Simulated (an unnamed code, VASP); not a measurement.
## Si3Ge in VASP and in the unnamed code

INCAR

```
PREC = Accurate ; ENCUT = 500
EDIFF = 1E-7 ; ISMEAR = 0
SIGMA = 0.02 ; LREAL = False
LASPH = True ; NELM = 120
ALGO = Normal ; ISIF = 3
LWAVE = False ; LCHARG = False
GGA = PE ; IBRION = 2
NSW = 100 ; EDIFFG = -0.01
GGA_COMPAT = False ; NELMIN = 4
```

The input KPOINTS:

```
Automatic mesh
0
Gamma
  10 10 6
```

The input POSCAR:

```
Si3Ge
1.0
    3.9157765130      0.0000000000      0.0000000000
    0.0000000000      3.9157765130      0.0000000000
    0.0000000000      0.0000000000      5.5214465675
Si Ge
3 1
Direct
    0.0000000000      0.5000000000      0.7440854079
    0.5000000000      0.0000000000      0.2559145921
    0.5000000000      0.5000000000      0.5000000000
    0.0000000000      0.0000000000      0.0000000000
```

Input for the unnamed code:

```yaml
crystal:
  lattice:
    - [3.915776513, 0.0, 0.0]
    - [0.0, 3.915776513, 0.0]
    - [0.0, 0.0, 5.5214465675]
  atoms:
    - { symbol: Si, position: [0.0, 0.5, 0.7440854079] }
    - { symbol: Si, position: [0.5, 0.0, 0.2559145921] }
    - { symbol: Si, position: [0.5, 0.5, 0.5] }
    - { symbol: Ge, position: [0.0, 0.0, 0.0] }
basis:
  ecutwfc: 420
kpoints:
  mp_grid: { grid: [10, 10, 6] }
hamiltonian:
  xc: pbe
scf:
  occupations: { method: gaussian, width: 0.02 }
output:
  forces: true
  stress: true
  eigenvalues: true
relax:
  adjacent_minimum: "off"
  f_tol: 0.01
  max_steps: 80
  cell: { stress_tol: 0.05 }
```

Alike in both runs: task relaxation of cell and atoms; functional PBE; k mesh 10 × 10 × 6; occupations gaussian, width 0.02 eV; no spin polarisation.

|  | VASP | unnamed code |
| --- | --- | --- |
| version | VASP 6.6.1 | unnamed code |
| potentials or method | VASP PAW PBE potentials, release 64 (Si, Ge_d) | scalar-relativistic, plane waves, PAW |
| plane-wave cutoff (eV) | 500 | 420 |
| valence electrons in the cell | 26 | 26 |

|  | VASP | unnamed code | unnamed code less VASP |
| --- | --- | --- | --- |
| gap on the k mesh at the Fermi level, each at its own relaxed structure (eV) | 0.38 | 0.38 | +0.001 |
| relaxed volume (Å³/atom) | 21.14 | 21.17 | +0.025 |
| relaxed length of the cell vector where the two differ most in proportion (Å) | 3.910 | 3.912 | +0.0020 |

Run times:

|  | VASP | unnamed code |
| --- | --- | --- |
| wall time | not given | 46 s |
| run on | 1 core | 1 thread |
| processor | Intel Xeon Platinum 8488C (Sapphire Rapids) | Intel Xeon at 2.7 GHz |
| launch command | `mpirun -np 1 vasp_std > vasp.out` | `dft run input.yaml --threads 1 --pin off --max-ram 2560MiB --backend cpu --events-out ev --progress --plain --runs-dir out` |

Each run was timed once on a shared host, so it is rough. The unnamed code's time covers its whole relaxation, of 4 steps. The unnamed code was a development build.
